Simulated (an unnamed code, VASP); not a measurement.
Li2CaO2 in VASP and in the unnamed code

```xyz
5
Lattice="3.4791 0.0000 0.0000 -1.7395 3.0130 0.0000 0.0000 0.0000 6.4393" Properties=species:S:1:pos:R:3 pbc="T T T"
Li    0.0000    0.0000    5.3685
Li    0.0000    0.0000    1.0708
Ca    0.0000    0.0000    3.2196
O     0.0000    2.0087    3.2196
O     1.7395    1.0043    3.2196
```

Alike in both runs: task relaxation of cell and atoms; functional PBE; k mesh 6 × 6 × 4; occupations gaussian, width 0.1 eV; no spin polarisation.

|  | VASP | unnamed code |
| --- | --- | --- |
| version | VASP 6.6.1 | unnamed code |
| potentials or method | VASP PAW PBE potentials, release 64 (Li_sv, Ca_sv, O_h), cutoff 910 eV | scalar-relativistic, plane waves, PAW |
| valence electrons in the cell | 28 | 28 |

```tsv
	VASP	unnamed code	unnamed code less VASP
gap on the k mesh at the Fermi level, each at its own relaxed structure (eV)	none	none	-
relaxed volume (Å³/atom)	20.32	25.72	+5.404
relaxed length of the cell vector where the two differ most in proportion (Å)	7.750	9.400	+1.6501
```

A gap of «none» marks a metal or a gap that the smearing closes. One of these differences is far larger than is usual between the two programs; its cause wasn't traced.

Noted on VASP's run: the cutoff is under 1.25 times that of the potentials, so the pressure is a little rough; the volume moved by over 15 %.

How long it took:

- unnamed code: 42 s of wall time on 1 thread of an Intel Xeon Platinum 8259CL (Skylake/Cascade Lake), started by `dft run input.yaml --threads 1 --pin off --max-ram 2048MiB --backend cpu --events-out ev --progress --plain --runs-dir out`.

Each time is that of a single run on a shared host, so it is rough. The unnamed code's time covers its whole relaxation, of 15 steps. The unnamed code was a development build. These times show the scale of the cost.
